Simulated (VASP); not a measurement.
## Cd: single point with BLYP

Crystal: Cd.

```xyz
2
Lattice="0.0000 3.4903 3.4903 3.4903 0.0000 3.4903 3.4903 3.4903 0.0000" Properties=species:S:1:pos:R:3 pbc="T T T"
Cd    0.8726    0.8726    0.8726
Cd    6.1080    6.1080    6.1080
```

This isn't the form of Cd at room conditions, which is hcp.

| Quantity | Value |
| --- | --- |
| Program | VASP 6.6.1 |
| Task | single point |
| Functional | BLYP |
| Potentials or basis | VASP PAW PBE potentials, release 64 (Cd) |
| Cutoff | 520 eV |
| k mesh | 9 × 9 × 9 |
| Occupations | fermi-dirac, width 0.1 eV |
| Spin | no spin polarisation |

```
Pressure               : 0.3 GPa
Band gap on the k mesh : zero (bands 12 and 13 overlap by 3.67 eV)
```

Levels at points of the mesh, in eV from the Fermi level:
| k point | band 8 | band 9 | band 10 | band 11 | band 12 | band 13 | band 14 | band 15 | band 16 | band 17 |
| --- | --- | --- | --- | --- | --- | --- | --- | --- | --- | --- |
| (0.00, 0.00, 0.00) | -8.50 | -8.40 | -8.40 | -5.92 | 3.45 | 3.67 | 3.67 | 3.67 | 4.90 | 4.90 |

It took 35 s on 1 thread of Intel Xeon 8481C, on a shared host, peak memory 0.25 GiB.

Caveat: the PAW data sets were made with another functional, which shifts forces and pressure a little.
